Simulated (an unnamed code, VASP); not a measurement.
# One calculation of GaSb3, two programs

```
Ga Sb
1.0
     0.00000    3.79405    3.64813
     3.79405    0.00000    3.64813
     3.79405    3.79405    0.00000
Ga Sb
1 3
Direct
  0.00000 0.00000 0.00000
  0.26234 0.23766 0.23766
  0.73766 0.76234 0.76234
  0.50000 0.50000 0.50000
```

Change from the starting cell: mode 4 frozen in at -0.090 Å, equal normal strain along x and y +0.0400.

Alike in both runs: task single point; functional PBE; dispersion D3(BJ); k mesh 10 × 10 × 10; occupations gaussian, width 0.15 eV; no spin polarisation.

|  | VASP | unnamed code |
| --- | --- | --- |
| version | VASP 6.6.1 | unnamed code |
| potentials or method | VASP PAW PBE potentials, release 64 (Ga_d, Sb) | scalar-relativistic, plane waves, PAW |
| plane-wave cutoff (eV) | 520 | 420 |
| valence electrons in the cell | 28 | 58 |

|  | VASP | unnamed code | unnamed code less VASP |
| --- | --- | --- | --- |
| gap on the k mesh at the Fermi level (eV) | none | none | - |
| pressure (GPa) | -3.8 | -3.7 | +0.10 |
| traceless stress, the component that is largest in VASP (GPa) | -0.52 | -0.52 | -0.003 |
| rms of the force components (eV/Å) | 0.067 | 0.067 | 0.0000 |

Atom by atom the forces differ by 0.000 eV/Å (rms over components). A gap of «none» marks a metal or a gap that the smearing closes. VASP's potentials hold 28 valence electrons a cell and the unnamed code's 58, so a difference there can come from the potentials and not from the codes.

Spin-orbit coupling is off throughout.

Time and hardware:

- unnamed code: 52 s of wall time on 2 threads of an Arm Neoverse N1, started by `dft run input.yaml --threads 2 --pin off --max-ram 4096MiB --backend cpu --events-out ev --progress --plain --runs-dir out`.

Each run was timed once on a host shared with other jobs, which can slow it. A time includes anything else that the run computed. The unnamed code was a development build. These times show the scale of the cost.
